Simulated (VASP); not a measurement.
Wanted: the native input for a VASP 6.6.1 run.

```yaml
Task: relaxation of cell and atoms
Functional: r2SCAN
Potentials_or_basis: VASP PAW PBE potentials, release 64 (Tl_d, O, La)
Cutoff: 600 eV
k_mesh: 6 × 6 × 6
Occupations: fermi-dirac, width 0.02 eV
Spin: no spin polarisation
Dipole_correction: no
Further_INCAR_settings: ALGO = Normal; EDIFF = 1e-06; IBRION = 2; EDIFFG = -0.005; NSW = 80; ISIF = 3
```

The system is LaTlO2.

```
Tl O La
1.0
     3.81181    0.00000    0.00000
     0.00000    3.81181    0.00000
     0.00000    0.00000    5.03908
Tl O La
1 2 1
Cartesian
  0.0000 0.0000 0.0000
  0.0000 0.0000 2.5195
  1.9059 1.9059 0.0000
  1.9059 1.9059 2.5195
```

One way to write it, as run:

POSCAR

```
LaTlO2
1.0
    3.8118056049      0.0000000000      0.0000000000
    0.0000000000      3.8118056049      0.0000000000
    0.0000000000      0.0000000000      5.0390821775
Tl O La
1 2 1
Direct
    0.0000000000      0.0000000000      0.0000000000
    0.0000000000      0.0000000000      0.5000000000
    0.5000000000      0.5000000000      0.0000000000
    0.5000000000      0.5000000000      0.5000000000
```

INCAR.step1

```
PREC = Accurate ; ENCUT = 600
ISMEAR = -1 ; SIGMA = 0.02
LREAL = False ; LASPH = True
NELM = 100 ; GGA = PE
ALGO = Normal ; EDIFF = 1E-4
LWAVE = True ; LCHARG = False
```

INCAR.step2

```
PREC = Accurate ; ENCUT = 600
EDIFF = 1E-6 ; ISMEAR = -1
SIGMA = 0.02 ; LREAL = False
LASPH = True ; NELM = 100
ALGO = Normal ; ISIF = 3
LWAVE = False ; LCHARG = False
METAGGA = R2SCAN ; LMIXTAU = True
IBRION = 2 ; NSW = 80
EDIFFG = -0.005 ; ISTART = 1
```

KPOINTS

```
regular mesh
0
Gamma
  6 6 6
```

Potentials or basis: VASP PAW PBE potentials, release 64 (Tl_d, O, La).

Command:

```sh
$ cat potpaw_PBE.64/Tl_d/POTCAR potpaw_PBE.64/O/POTCAR potpaw_PBE.64/La/POTCAR > POTCAR
$ cp INCAR.step1 INCAR
$ mpirun -np 1 vasp_std > vasp.out
$ cp INCAR.step2 INCAR
$ mpirun -np 1 vasp_std > vasp.out
```

It gave:

| Quantity | Value |
| --- | --- |
| Relaxed volume | 17.94 Å³/atom |
| Relaxed cell | a = 3.777 Å, b = 3.777 Å, c = 5.029 Å, α = 90.00°, β = 90.00°, γ = 90.00° |
| Space group after relaxing (to 0.1 Å) | P4/mmm (No. 123) |
| Energy gained by relaxing | 2.0 meV/atom |
| Ionic steps | 5 |
| Pressure after relaxing | 0.0 GPa |
| Band gap on the k mesh | zero (bands 18 and 19 overlap by 1.33 eV) |

Caveat: the PAW data sets were made with another functional, which shifts forces and pressure a little; spin-orbit coupling is left out, which moves the levels of the heavy elements.

It took 27 min on 1 thread of Oxide Virtual Turin-like Processor, on a shared host, peak memory 0.25 GiB.
